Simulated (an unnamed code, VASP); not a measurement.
Two plane-wave programs on Hf4Te

```
Hf Te
1.0
     4.80202    0.00000    0.00000
    -2.40101    4.15867    0.00000
     0.00000    0.00000    8.49179
Hf Te
4 1
Direct
  0.33333 0.66667 0.50000
  0.66667 0.33333 0.50000
  0.00000 0.00000 0.67905
  0.00000 0.00000 0.32095
  0.00000 0.00000 0.00000
```

Alike in both runs: functional PBE; k mesh 12 × 12 × 6; occupations gaussian, width 0.1 eV; no spin polarisation.

The unnamed code relaxed the structure, and its values are those at the end. VASP's run is a single point on that final structure, the one shown.

|  | VASP | unnamed code |
| --- | --- | --- |
| version | VASP 6.6.1 | unnamed code |
| potentials or method | VASP PAW PBE potentials, release 64 (Hf_pv, Te) | scalar-relativistic, plane waves, PAW |
| plane-wave cutoff (eV) | 520 | 420 |
| valence electrons in the cell | 46 | 120 |

The unnamed code gave:

- gap on the k mesh at the Fermi level (eV): none
- pressure (GPa): 0.0
- rms of the force components (eV/Å): 0.000

**Question.** Estimate VASP's values.

**Answer.** gap on the k mesh at the Fermi level (eV): none; pressure (GPa): -0.2; rms of the force components (eV/Å): 0.013.

A gap of «none» marks a metal or a gap that the smearing closes. VASP's potentials hold 46 valence electrons a cell and the unnamed code's 120, so a difference there can come from the potentials and not from the codes.

Spin-orbit coupling is off throughout.

Cost of the runs:

- unnamed code: 230 s of wall time on 1 thread of an Arm Neoverse V2, started by `dft run input.yaml --threads 1 --pin off --max-ram 2560MiB --backend cpu --events-out ev --progress --plain --runs-dir out`.

Each run was timed once on a shared host, so it is rough. The unnamed code's time covers its whole relaxation, of 4 steps. The unnamed code was a development build.
